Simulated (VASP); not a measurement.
Sr8Hf8AlO24 (a cell with a defect): single point with HSE06

Sr8Hf8AlO24 (a cell with a defect):

```
CELL_PARAMETERS angstrom
8.21113 0.00000 0.00000
0.00000 8.21113 0.00000
0.00000 0.00000 8.21113
ATOMIC_POSITIONS crystal
Sr 0.01206 0.01581 0.00030
Sr 0.98563 0.00636 0.50001
Sr 0.01763 0.51067 0.99943
Sr 0.98681 0.48699 0.50013
Sr 0.50849 0.01872 0.00018
Sr 0.50822 0.09063 0.49858
Sr 0.51662 0.50167 0.99850
Sr 0.46261 0.44929 0.49993
Hf 0.24082 0.25031 0.24476
Hf 0.24074 0.24966 0.75504
Hf 0.25221 0.75105 0.24595
Hf 0.25196 0.75076 0.75460
Hf 0.75414 0.25568 0.24408
Hf 0.75376 0.25502 0.75521
Hf 0.75789 0.75278 0.24183
Hf 0.75778 0.75271 0.75852
O 0.22002 0.28194 0.00008
O 0.24938 0.23080 0.50017
O 0.28581 0.70991 0.00050
O 0.27853 0.78413 0.50055
O 0.75613 0.21380 0.99965
O 0.74032 0.28758 0.49945
O 0.70174 0.77494 0.00017
O 0.75321 0.71842 0.50011
O 0.99685 0.20748 0.26397
O 0.99638 0.20873 0.73508
O 0.00375 0.78434 0.23113
O 0.00346 0.78240 0.77016
O 0.49697 0.28022 0.24018
O 0.49645 0.27800 0.75942
O 0.50455 0.68944 0.29360
O 0.50424 0.68917 0.70757
O 0.28070 0.99947 0.21142
O 0.27874 0.99897 0.79010
O 0.20868 0.50072 0.28075
O 0.20939 0.50038 0.72028
O 0.71976 0.00003 0.27825
O 0.72065 0.99966 0.72114
O 0.79166 0.50182 0.20940
O 0.78980 0.50143 0.79069
Al 0.51999 0.76863 0.50072
```

```
Program             : VASP 6.6.1
Task                : single point
Functional          : HSE06
Potentials or basis : VASP PAW PBE potentials, release 64 (Sr_sv, Hf_pv, O, Al)
Cutoff              : 520 eV
k mesh              : 1 × 1 × 1, shifted
Occupations         : fermi-dirac, width 0.05 eV
Spin                : collinear spin
```

```
Largest force                                         : 0.256 eV/Å
Net moment                                            : 1.00 μB per cell
Site moments                                          : Sr +0.00, -0.00, +0.17, +0.01 (each value once); Hf +0.00, -0.00 (each value once); O +0.00, +0.03, +0.04, +0.01 (each value once); Al +0.21 μB
Valence electrons inside the program's atomic spheres : Sr 7.99, 7.97, 8.02, 8.01, 8.22, 7.98, 8.11 (each value once); Hf 8.53, 8.41, 8.51, 8.52, 8.45 (each value once); O 5.12, 5.11, 5.09, 5.10, 5.13, 5.08, 5.07 (each value once); Al 0.89
```

Forces on the atoms (eV/Å):
```
Sr  -0.011 -0.044 -0.008
Sr   0.046 -0.039 -0.012
Sr  -0.011  0.018  0.007
Sr   0.028  0.015  0.007
Sr  -0.041  0.000 -0.006
Sr  -0.005 -0.146  0.021
Sr  -0.011 -0.038  0.037
Sr  -0.005  0.130  0.003
Hf  -0.080 -0.037 -0.030
Hf  -0.085 -0.044  0.044
Hf  -0.041  0.015 -0.007
Hf  -0.049  0.032  0.027
Hf   0.066 -0.047 -0.058
Hf   0.065 -0.047  0.050
Hf  -0.017 -0.020 -0.009
Hf   0.003 -0.027  0.011
O    0.095 -0.094 -0.012
O   -0.040  0.041 -0.028
O   -0.093  0.120 -0.014
O   -0.007 -0.169 -0.008
O    0.002  0.152  0.011
O    0.041 -0.038  0.030
O    0.204 -0.037 -0.008
O   -0.148  0.081  0.021
O   -0.013  0.183 -0.063
O    0.022  0.158  0.077
O   -0.031 -0.092  0.051
O   -0.024 -0.072 -0.056
O   -0.013 -0.051  0.002
O    0.019  0.003 -0.020
O    0.027  0.188  0.162
O    0.048  0.188 -0.168
O   -0.053 -0.042  0.114
O   -0.044 -0.034 -0.119
O    0.118  0.010 -0.085
O    0.107  0.014  0.069
O    0.088 -0.057 -0.106
O    0.072 -0.052  0.098
O   -0.088 -0.028  0.100
O   -0.077 -0.028 -0.098
Al  -0.061 -0.063 -0.027
```

Levels at points of the mesh, in eV from the Fermi level:
Spin up:
| k point | band 149 | band 150 | band 151 | band 152 | band 153 | band 154 | band 155 | band 156 | band 157 | band 158 |
| --- | --- | --- | --- | --- | --- | --- | --- | --- | --- | --- |
| (0.25, 0.25, 0.25) | -5.09 | -5.01 | -4.94 | -4.92 | -1.18 | 1.27 | 1.42 | 1.51 | 1.56 | 1.77 |
Spin down:
```csv
k point,band 148,band 149,band 150,band 151,band 152,band 153,band 154,band 155,band 156,band 157
"(0.25, 0.25, 0.25)",-5.17,-5.07,-5.00,-4.93,-4.91,1.20,1.36,1.46,1.54,1.59
```

It took 78 min on 8 MPI ranks on Intel(R) Xeon(R) Platinum 8488C (Sapphire Rapids) (shared host), peak memory 0.58 GiB a rank.

Caveat: the cell carries a net charge on a neutralising background, which shifts energy and pressure; the cell is charged against a uniform background, so pressure and absolute levels hang on convention; the PAW data sets were made with another functional, which shifts forces and pressure a little; spin-orbit coupling is left out, which moves the levels of the heavy elements.
